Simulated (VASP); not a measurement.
# H3C2N in VASP: single point with r2SCAN

Aim: the single point of H3C2N with r2SCAN.

Program: VASP 6.6.1. These are calculated values, not measurements. Logs are shortened: lines on timing, memory, paths and dates and some standing lists are left out, and cuts for length are marked.

## Step 1: The cell of the first run

The cell holds a disordered packing, 36 atoms: a = 8.052 Å, b = 8.052 Å, c = 8.052 Å, α = 90.00°, β = 90.00°, γ = 90.00°.

## Step 2: Single point, r2SCAN

File POSCAR:

```
H3C2N
1.0
    8.0517480000      0.0000000000      0.0000000000
    0.0000000000      8.0517480000      0.0000000000
    0.0000000000      0.0000000000      8.0517480000
C N H
12 6 18
Direct
    0.7940263406      0.2061788322      0.8265285998
    0.8606329955      0.0798956947      0.9307047364
    0.0663831009      0.6212688226      0.8387495485
    0.1967771470      0.6505295496      0.9652189810
    0.1196634569      0.8275221728      0.3777937412
    0.1348030266      0.9641633096      0.4928867620
    0.7939145636      0.1696277628      0.3659205430
    0.8596270027      0.3347223485      0.3249480734
    0.3152855753      0.4399293172      0.4181203883
    0.4140467387      0.4390847801      0.5698141571
    0.3099947986      0.1704226213     -0.0236221998
    0.3759928900      0.1116155150      0.1277486578
    0.9195022000     -0.0267271157      1.0097434743
    0.3079455542      0.6738412578      1.0491386467
    0.1473344670      1.0556962289      0.6035459629
    0.9114045795      0.4598256180      0.2781259423
    0.5096905666      0.4352346844      0.6779149074
    0.4188283091      0.0747912130      0.2621169962
    0.7569288060      0.3107648178      0.8966003407
    0.8812247974      0.2383954391      0.7302513690
    0.6779894254      0.1569597061      0.7625424939
   -0.0543236077      0.6091596508      0.8970101896
    0.0555655741      0.7262646571      0.7578230218
    0.0980532426      0.5170678466      0.7592264437
    0.0419784623      0.7365108794      0.4305152123
    0.0684696044      0.8652282709      0.2525414357
    0.2463440237      0.7836186627      0.3548173639
    0.6612104601      0.1806191649      0.3676717155
    0.8308506426      0.0761573760      0.2775670575
    0.8413452582      0.1361940289      0.4859441701
    0.2243984784      0.5387898379      0.4124818611
    0.4043594012      0.4632037664      0.3169870691
    0.2592728933      0.3267365049      0.4021114421
    0.3729997511      0.2745490793     -0.0836961117
    0.2857516157      0.0764306086     -0.1120005246
    0.1861459151      0.2263235263     -0.0086192464
```

File INCAR.step1:

```
  ALGO = Normal
  EDIFF = 1E-5
  ENCUT = 580
  GGA = PE
  GGA_COMPAT = False
  ISMEAR = -1
  LASPH = True
  LCHARG = False
  LREAL = Auto
  LWAVE = True
  NBANDS = 72
  NELM = 120
  PREC = Accurate
  SIGMA = 0.02
```

File INCAR.step2:

```
  ALGO = Normal
  EDIFF = 1E-6
  ENCUT = 580
  GGA_COMPAT = False
  ISIF = 2
  ISMEAR = -1
  ISTART = 1
  LASPH = True
  LCHARG = False
  LMIXTAU = True
  LREAL = Auto
  LWAVE = False
  METAGGA = R2SCAN
  NBANDS = 72
  NELM = 120
  PREC = Accurate
  SIGMA = 0.02
```

File KPOINTS:

```
k-points
0
Gamma
  1 1 1
```

Potentials or basis: VASP PAW PBE potentials, release 64 (C, N, H).

The run is started by

```console
$ cat potpaw_PBE.64/C/POTCAR potpaw_PBE.64/N/POTCAR potpaw_PBE.64/H/POTCAR > POTCAR
$ cp INCAR.step1 INCAR
$ mpirun -np 1 vasp_gam > vasp.out
$ cp INCAR.step2 INCAR
$ mpirun -np 1 vasp_gam > vasp.out
```

OUTCAR:

```text
EDIFF = 1E-6
   ENCUT = 580
   ISIF = 2
   ISMEAR = -1
   ISTART = 1
   LASPH = True
   LREAL = Auto
   METAGGA = R2SCAN
   NELM = 120
   PREC = Accurate

 ion  position               nearest neighbor table
   1  0.794  0.206  0.827-  19 1.06  20 1.08  21 1.14   2 1.42
   2  0.861  0.080  0.931-  13 1.17   1 1.42
   3  0.066  0.621  0.839-  23 1.07  22 1.08  24 1.09   4 1.48
   4  0.197  0.651  0.965-  14 1.14   3 1.48
   5  0.120  0.828  0.378-  25 1.05  27 1.10  26 1.13   6 1.44
   6  0.135  0.964  0.493-  15 1.16   5 1.44
   7  0.794  0.170  0.366-  28 1.07  30 1.07  29 1.08   8 1.47
   8  0.860  0.335  0.325-  16 1.15   7 1.47
   9  0.315  0.440  0.418-  33 1.03  31 1.08  32 1.10  10 1.46
  10  0.414  0.439  0.570-  17 1.16   9 1.46
  11  0.310  0.170  0.976-  35 1.06  34 1.09  36 1.10  12 1.41
  12  0.376  0.112  0.128-  18 1.17  11 1.41
  13  0.920  0.973  0.010-   2 1.17
  14  0.308  0.674  0.049-   4 1.14
  15  0.147  0.056  0.604-   6 1.16
  16  0.911  0.460  0.278-   8 1.15
  17  0.510  0.435  0.678-  10 1.16
  18  0.419  0.075  0.262-  12 1.17
[... 16 lines left out ...]
  35  0.286  0.076  0.888-  11 1.06
  36  0.186  0.226  0.991-  11 1.10

  LATTYP: Found a simple cubic cell.
 ALAT       =     8.0517480000

  Lattice vectors:

 A1 = (   8.0517480000,   0.0000000000,   0.0000000000)
 A2 = (   0.0000000000,   8.0517480000,   0.0000000000)
 A3 = (   0.0000000000,   0.0000000000,   8.0517480000)

Analysis of symmetry for initial positions (statically):
=====================================================================
 Subroutine PRICEL returns:
 Original cell was already a primitive cell.

 Routine SETGRP: Setting up the symmetry group for a
 simple cubic supercell.

 Subroutine GETGRP returns: Found  1 space group operations
 (whereof  1 operations were pure point group operations)
 out of a pool of 48 trial point group operations.

The static configuration has the point symmetry C_1 .

Analysis of symmetry for dynamics (positions and initial velocities):
=====================================================================
 Subroutine PRICEL returns:
 Original cell was already a primitive cell.

 Routine SETGRP: Setting up the symmetry group for a
 simple cubic supercell.

 Subroutine GETGRP returns: Found  1 space group operations
 (whereof  1 operations were pure point group operations)
 out of a pool of 48 trial point group operations.

The dynamic configuration has the point symmetry C_1 .

 Subroutine INISYM returns: Found  1 space group operations
 (whereof  1 operations are pure point group operations),
 and found     1 'primitive' translations

----------------------------------------------------------------------------------------

                                     Primitive cell

  volume of cell :     522.0000

  direct lattice vectors                    reciprocal lattice vectors
     8.051748000  0.000000000  0.000000000     0.124196634  0.000000000  0.000000000
     0.000000000  8.051748000  0.000000000     0.000000000  0.124196634  0.000000000
     0.000000000  0.000000000  8.051748000     0.000000000  0.000000000  0.124196634

  length of vectors
     8.051748000  8.051748000  8.051748000     0.124196634  0.124196634  0.124196634

  position of ions in fractional coordinates (direct lattice)
     0.794026341  0.206178832  0.826528600
     0.860632995  0.079895695  0.930704736
     0.066383101  0.621268823  0.838749548
     0.196777147  0.650529550  0.965218981
     0.119663457  0.827522173  0.377793741
     0.134803027  0.964163310  0.492886762
[... 28 lines left out ...]
     0.285751616  0.076430609  0.887999475
     0.186145915  0.226323526  0.991380754

  ion indices of the primitive-cell ions
   primitive index   ion index
                 1           1
                 2           2
                 3           3
                 4           4
                 5           5
                 6           6
[... 28 lines left out ...]
                35          35
                36          36

----------------------------------------------------------------------------------------

 KPOINTS: k-points

Automatic generation of k-mesh.
 Grid dimensions read from file:
 generate k-points for:    1    1    1

 Generating k-lattice:

  Cartesian coordinates                     Fractional coordinates (reciprocal lattice)
     0.124196634  0.000000000  0.000000000     1.000000000  0.000000000  0.000000000
     0.000000000  0.124196634  0.000000000     0.000000000  1.000000000  0.000000000
     0.000000000  0.000000000  0.124196634     0.000000000  0.000000000  1.000000000

  Length of vectors
     0.124196634  0.124196634  0.124196634

  Shift w.r.t. Gamma in fractional coordinates (k-lattice)
     0.000000000  0.000000000  0.000000000

 Subroutine IBZKPT returns following result:
 ===========================================

 Found      1 irreducible k-points:

 Following reciprocal coordinates:
            Coordinates               Weight
  0.000000  0.000000  0.000000      1.000000
   k-points           NKPTS =      1   k-points in BZ     NKDIM =      1   number of bands    NBANDS=     72
   number of dos      NEDOS =    301   number of ions     NIONS =     36
   total plane-waves  NPLWV = 262144
   dimension x,y,z NGX =    64 NGY =   64 NGZ =   64
   dimension x,y,z NGXF=   128 NGYF=  128 NGZF=  128
   ions per type =              12   6  18
   NGX,Y,Z   is equivalent  to a cutoff of  13.21, 13.21, 13.21 a.u.
   NGXF,Y,Z  is equivalent  to a cutoff of  26.43, 26.43, 26.43 a.u.
 SYSTEM =  unknown system
   PREC   = accura    normal or accurate (medium, high low for compatibility)
   ISTART =      1    job   : 0-new  1-cont  2-samecut
   ICHARG =      0    charge: 1-file 2-atom 10-const
   ISPIN  =      1    spin polarized calculation?
   LNONCOLLINEAR =      F non collinear calculations
   LSORBIT =      F    spin-orbit coupling
   LASPH  =      T    aspherical Exc in radial PAW
   ENCUT  =  580.0 eV  42.63 Ry    6.53 a.u.  15.81 15.81 15.81*2*pi/ulx,y,z
   NELM   =    120;   NELMIN=  2; NELMDL=  0     # of ELM steps
   EDIFF  = 0.1E-05   stopping-criterion for ELM
   LREAL  =      T    real-space projection
   EDIFFG = 0.1E-04   stopping-criterion for IOM
   NSW    =      0    number of steps for IOM
   IBRION =     -1    ionic relax: 0-MD 1-quasi-New 2-CG
   NFREE  =      0    steps in history (QN), initial steepest desc. (CG)
   ISIF   =      2    stress and relaxation
   ISYM   =      2    0-nonsym 1-usesym 2-fastsym
   POTIM  = 0.5000    time-step for ionic-motion
   TEBEG  =    0.0;   TEEND  =   0.0 temperature during run
   PSTRESS=    0.0 pullay stress
   NELECT =      96.0000    total number of electrons
   NUPDOWN=      -1.0000    fix difference up-down
   EMIN   =  10.00;   EMAX   =-10.00  energy-range for DOS
   EFERMI =   0.00;   METHOD = LEGACY
   ISMEAR =    -1;   SIGMA  =   0.02  broadening in eV -4-tet -1-fermi 0-gaus
   EFERMI_NEDOS =   21; number of points for ismear=-14 and -15
   IALGO  =     38    algorithm
   IMIX   =      4    mixing-type and parameters
     AMIX     =   0.40;   BMIX     =  1.00
     AMIX_MAG =   1.60;   BMIX_MAG =  1.00
  volume/ion in A,a.u.               =      14.50        97.85
  Fermi-wavevector in a.u.,A,eV,Ry     =   0.930983  1.759303 11.792568  0.866729
  Thomas-Fermi vector in A             =   2.057429
   LORBIT       =      0    0 simple, 1 ext, 2 COOP (PROOUT), +10 PAW based schemes
   METAGGA = R2SCAN    functional components
   LHFCALC =     F    Hartree Fock is set to
   AEXX    =    0.0000 exact exchange contribution
   IVDW    =     0    specifies the selected vdW correction
   LEPSILON=     F    determine dielectric tensor
   LRPA    =     F    only Hartree local field effects (RPA)
 non-spin polarized calculation
  energy-cutoff  :      580.00
  volume of cell :      522.00
 maximum number of plane-waves:      8260
 NGX is ok and might be reduce to    64

 number of electron      95.9999996 magnetization

 Free energy of the ion-electron system (eV)
  ---------------------------------------------------
  ext. energy  EPLUGINS =         0.00000000
  ---------------------------------------------------
  free energy    TOTEN  =      -234.79610450 eV

  energy without entropy =     -234.79610450  energy(sigma->0) =     -234.79610450

 E-fermi :  -4.5316     XC(G=0):  -6.3090

 val. band max:       -5.0482928571   @ k =   0.0000   0.0000   0.0000
 cond. band min:       1.8853913806   @ k =   0.0000   0.0000   0.0000
 fundamental gap:      6.9336842377
 Fermi energy:        -4.5315639057

 k-point     1 :       0.0000    0.0000    0.0000
  band No.  band energies     occupation
      1     -21.0865      2.00000
      2     -21.0316      2.00000
      3     -21.0083      2.00000
      4     -20.9737      2.00000
      5     -20.8993      2.00000
      6     -20.8173      2.00000
[... 52 lines left out ...]
     59       3.2867      0.00000
     60       3.3198      0.00000
 [bands above 60 left out]

------------------------ aborting loop because EDIFF is reached ----------------------------------------

  FORCE on cell =-STRESS in cart. coord.  units (eV):
  Direction    XX          YY          ZZ          XY          YZ          ZX
  --------------------------------------------------------------------------------------
  -------------------------------------------------------------------------------------
  Total        2.0241671      5.1285885      0.2328731      1.5391139      1.4778363     -2.0115771
  in kB        6.2127864     15.7412028      0.7147586      4.7240102      4.5359305     -6.1741440
  external PRESSURE =       7.5562492 kB  Pullay stress =       0.0000000 kB

 VOLUME and BASIS-vectors are now :
 -----------------------------------------------------------------------------
  energy-cutoff  :      580.00
  volume of cell :      522.00
      direct lattice vectors                 reciprocal lattice vectors
     8.051748000  0.000000000  0.000000000     0.124196634  0.000000000  0.000000000
     0.000000000  8.051748000  0.000000000     0.000000000  0.124196634  0.000000000
     0.000000000  0.000000000  8.051748000     0.000000000  0.000000000  0.124196634

 POSITION                                       TOTAL-FORCE (eV/Angst)
 -----------------------------------------------------------------------------------
      6.39330      1.66010      6.65500        -1.533477     -1.246291     -1.143997
      6.92960      0.64330      7.49380         0.954477     -1.478708      0.803496
      0.53450      5.00230      6.75340         0.542509      0.095517      0.892345
      1.58440      5.23790      7.77170        -2.565959     -0.576713     -2.796897
      0.96350      6.66300      3.04190         0.766726      1.630873     -1.674955
      1.08540      7.76320      3.96860        -0.100195     -0.189535      0.493454
[... 28 lines left out ...]
      2.30080      0.61540      7.14995         0.190312     -1.031799     -0.839233
      1.49880      1.82230      7.98235         0.016187     -0.267168      0.643740
 -----------------------------------------------------------------------------------
    total drift:                               -0.003248      0.002729     -0.000644

  FREE ENERGIE OF THE ION-ELECTRON SYSTEM (eV)
  ---------------------------------------------------
  free  energy   TOTEN  =      -234.7961045027 eV

  energy  without entropy=     -234.7961045027  energy(sigma->0) =     -234.79610450
```

Run time: 5.7 min. Hardware: 1 thread of Intel Xeon 8481C, shared host; peak memory 0.61 GiB.

Results:

```yaml
Free_energy: -234.7961 eV
Pressure: 0.8 GPa
Largest_force: 3.839 eV/Å
Band_gap_on_the_k_mesh: 6.93 eV
```

Forces on the atoms (eV/Å):
```
C   -1.533 -1.246 -1.144
C    0.954 -1.479  0.803
C    0.543  0.096  0.892
C   -2.566 -0.577 -2.797
C    0.767  1.631 -1.675
C   -0.100 -0.190  0.493
C    0.449  1.354  0.155
C   -0.211 -1.481 -0.322
C    1.765  2.121  0.349
C    0.304  0.030 -0.153
C   -1.140  1.521 -0.741
C    0.517 -0.161  2.358
N   -0.513  0.942 -0.534
N    1.966  0.367  1.810
N   -0.113  0.253 -0.248
N    0.274  0.729 -0.026
N   -0.480  0.034 -0.128
N   -0.322  0.214 -1.670
H   -0.274  1.073  0.538
H    0.382  0.218 -0.198
H    1.019  0.475  0.590
H   -0.130 -0.327  0.165
H    0.172  0.804 -0.246
H    0.015 -0.384  0.214
H   -0.783 -1.080  0.414
H    0.332 -0.200  1.099
H   -0.227 -0.123 -0.076
H   -0.672 -0.255  0.126
H    0.158 -0.108 -0.460
H    0.016 -0.261  0.516
H   -0.106 -0.019  0.231
H   -0.275 -0.105  0.042
H   -1.144 -2.273 -0.338
H    0.753 -0.296  0.155
H    0.190 -1.032 -0.839
H    0.016 -0.267  0.644
```

Stress tensor (GPa, compression positive):
```
 0.62  0.47 -0.62
 0.47  1.57  0.45
-0.62  0.45  0.07
```

Caveat: the k points lie up to 0.78 Å⁻¹ apart; the PAW data sets were made with another functional, which shifts forces and pressure a little.
